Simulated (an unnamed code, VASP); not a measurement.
**Hf2Ti2Ge3: VASP beside the unnamed code**

```xyz
7
Lattice="1.9095 1.1025 10.7852 -1.9095 1.1025 10.7852 0.0000 -2.2049 10.7852" Properties=species:S:1:pos:R:3 pbc="T T T"
Hf    0.0000    0.0000    9.2671
Hf    0.0000    0.0000   23.0885
Ti    0.0000    0.0000    4.4149
Ti    0.0000    0.0000   27.9408
Ge    0.0000    0.0000    0.0000
Ge    0.0000    0.0000   13.9442
Ge    0.0000    0.0000   18.4114
```

Alike in both runs: functional PBE; k mesh 5 × 5 × 5; occupations gaussian, width 0.2 eV; no spin polarisation.

The unnamed code relaxed the structure, and its values are those at the end. VASP's run is a single point on that final structure, the one shown.

```csv
,VASP,unnamed code
version,VASP 6.6.1,unnamed code
potentials or method,"VASP PAW PBE potentials, release 64 (Hf_pv, Ti_sv, Ge_d)","scalar-relativistic, plane waves, PAW"
plane-wave cutoff (eV),620,420
valence electrons in the cell,86,118
```

VASP gave:

| Property | Result |
| --- | --- |
| gap on the k mesh at the Fermi level (eV) | none |
| pressure (GPa) | 0.0 |
| rms of the force components (eV/Å) | 0.009 |

**Question.** What did the unnamed code give for the same quantities?

**Answer.** gap on the k mesh at the Fermi level (eV): none; pressure (GPa): 0.2; rms of the force components (eV/Å): 0.004.

A gap of «none» marks a metal or a gap that the smearing closes. VASP's potentials hold 86 valence electrons a cell and the unnamed code's 118, so a difference there can come from the potentials and not from the codes.

The k mesh is coarse, so the values compare programs but aren't converged. Neither program's run includes spin-orbit coupling.

How long it took:

- unnamed code: 70 s of wall time on 1 thread of an Intel Xeon Platinum 8488C (Sapphire Rapids), started by `dft run input.yaml --threads 1 --pin off --max-ram 2560MiB --backend cpu --events-out ev --progress --plain --runs-dir out`.

Each time is that of a single run on a host shared with other jobs, which can slow it. The unnamed code's time covers its whole relaxation, of 8 steps. The unnamed code was a development build.
